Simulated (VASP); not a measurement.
Write the native input for VASP 6.6.1 that does the following.

* Task: single point
* Functional: PBE
* Potentials or basis: VASP PAW PBE potentials, release 64 (Ge_d, Cl)
* Cutoff: 520 eV
* k mesh: 7 × 5 × 1
* Occupations: gaussian, width 0.1 eV
* Spin: no spin polarisation
* Dipole correction: yes
* Further INCAR settings: ALGO = Normal; EDIFF = 1e-06; NBANDS = 54

The structure of Ge6Cl lies in POSCAR:

```
Ge6Cl
1.0
    4.0740542216      0.0000000000      0.0000000000
    0.0000000000      5.7615827340      0.0000000000
    0.0000000000      0.0000000000     19.5242196567
Ge Cl
6 1
Direct
    0.5000000000      0.0000000000      0.2048737450
    0.0000000000      0.2500000000      0.2048737450
    0.0000000000      0.5005156580      0.3087424243
    0.5000000000      0.7494843420      0.3087424243
    0.5000000000      0.0069199668      0.4109879830
    0.0000000000      0.2430800332      0.4109879830
    0.5000000000      0.6735866335      0.4798461974
```

These files were run (other wordings do the same):

INCAR

```
  PREC = Accurate
  ENCUT = 520
  EDIFF = 1E-6
  ISMEAR = 0
  SIGMA = 0.1
  LREAL = False
  LASPH = True
  NELM = 100
  ALGO = Normal
  ISIF = 2
  LWAVE = False
  LCHARG = False
  LDIPOL = True
  IDIPOL = 3
  DIPOL = 0.5 0.5 0.333
  GGA = PE
  NBANDS = 54
```

KPOINTS

```
regular mesh
0
Gamma
  7 5 1
```

Potentials or basis: VASP PAW PBE potentials, release 64 (Ge_d, Cl).

Command:

```console
$ cat potpaw_PBE.64/Ge_d/POTCAR potpaw_PBE.64/Cl/POTCAR > POTCAR
$ mpirun -np 1 vasp_std > vasp.out
```

It gave:

The largest force is 0.921 eV/Å. The band gap on the k mesh is zero (an odd number of electrons rules out a gap without spin polarisation).

Caveat: an odd number of electrons without spin polarisation forces a metal; a magnetic or distorted state may lie lower.

Run time: 15 min on 1 thread of AMD EPYC 7R43 64-Core Processor (Zen 3) (shared host), peak memory 0.56 GiB.
